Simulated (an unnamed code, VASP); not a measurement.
## HPbNO4: VASP beside the unnamed code

```
H Pb N O
1.0
     4.20407    0.00000    0.00000
     2.02172    3.83952    0.00000
     2.04686    1.27900    6.28132
H Pb N O
1 1 1 4
Direct
  0.89145 0.68202 0.62796
  0.14426 0.92872 0.88352
  0.25670 0.28861 0.30171
  0.83108 0.65056 0.78405
  0.38694 0.22380 0.11295
  0.31104 0.03576 0.45856
  0.07726 0.60633 0.32275
```

Alike in both runs: functional LDA; k mesh 7 × 7 × 5; occupations fermi-dirac, width 0.05 eV; no spin polarisation.

|  | VASP | unnamed code |
| --- | --- | --- |
| version | VASP 6.6.1 | unnamed code |
| potentials or method | VASP PAW LDA potentials, release 64 (H, Pb_d, N, O) | unnamed-code PAW |
| plane-wave cutoff (eV) | 520 | 420 |
| valence electrons in the cell | 44 | 44 |
| task | single point | band structure |

|  | VASP | unnamed code | unnamed code less VASP |
| --- | --- | --- | --- |
| gap on the k mesh at the Fermi level (eV) | 2.70 | 2.74 | +0.043 |
| least direct gap on the mesh (eV) | 2.72 | 2.76 | +0.042 |
| pressure (GPa) | -5.0 | -6.2 | -1.14 |
| traceless stress, the component that is largest in VASP (GPa) | 0.69 | 1.98 | +1.295 |
| rms of the force components (eV/Å) | 0.203 | 0.351 | +0.1484 |

LDA's correlation is that of Perdew and Zunger in VASP and of Perdew and Wang (1992) in the unnamed code. Atom by atom the forces differ by 0.237 eV/Å (rms over components). One of these differences is far larger than is usual between the two programs; its cause wasn't traced.

Spin-orbit coupling is off throughout. Noted on VASP's run: the standard files for N, O and F lose accuracy on very short bonds.

Run times:

- unnamed code: 11 s of wall time on 8 threads of an Arm Neoverse V2, started by `dft run input.yaml --threads 8 --pin off --max-ram 20480MiB --backend cpu --events-out ev --progress --plain --runs-dir out`.

Each time is that of a single run on a host shared with other jobs, which can slow it. A time includes anything else that the run computed. The unnamed code was a development build.
